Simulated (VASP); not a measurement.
Set up this calculation in VASP 6.6.1, as the native input.

| Quantity | Value |
| --- | --- |
| Task | single point |
| Functional | BLYP |
| Potentials or basis | VASP PAW PBE potentials, release 64 (Si, C) |
| Cutoff | 600 eV |
| k mesh | 12 × 12 × 4 |
| Occupations | gaussian, width 0.01 eV |
| Spin | no spin polarisation |
| Dipole correction | no |
| Further INCAR settings | ALGO = Normal; EDIFF = 1e-06; NBANDS = 16 |

The structure of SiC lies in POSCAR:

```
SiC
1.0
    3.0760000000      0.0000000000      0.0000000000
   -1.5380000000      2.6638941400      0.0000000000
    0.0000000000      0.0000000000      5.0480000000
Si C
2 2
Direct
    0.3333333340      0.6666666679      0.0000000000
    0.6666666660      0.3333333321      0.5000000000
    0.3333333340      0.6666666679      0.3850000000
    0.6666666660      0.3333333321      0.8850000000
```

One way to write it, as run:

INCAR

```
SYSTEM = SiC
  PREC = Accurate
  ENCUT = 600
  EDIFF = 1E-6
  ISMEAR = 0
  SIGMA = 0.01
  LREAL = .False.
  LASPH = .True.
  NELM = 120
  ALGO = Normal
  ISIF = 2
  LWAVE = .False.
  LCHARG = .False.
  GGA = B5
  ALDAX = 1.0
  AGGAX = 1.0
  AGGAC = 1.0
  ALDAC = 0.0
  NBANDS = 16
  GGA_COMPAT = .False.
```

KPOINTS

```
Automatic mesh
0
Gamma
  12 12 4
  0 0 0
```

Potentials or basis: VASP PAW PBE potentials, release 64 (Si, C).

Launch:

```console
$ cat potpaw_PBE.64/Si/POTCAR potpaw_PBE.64/C/POTCAR > POTCAR
$ mpirun -np 1 vasp_std > vasp.out
```

It gave:

```
Pressure               : 8.7 GPa
Largest force          : 0.762 eV/Å
Band gap on the k mesh : 2.67 eV (least direct gap 4.34 eV)
```

Caveat: the cell stands under pressure; the PAW data sets were made with another functional, which shifts forces and pressure a little.

Wall time 66 s on 1 thread of Intel Xeon 8481C, on a shared host, peak memory 0.19 GiB.
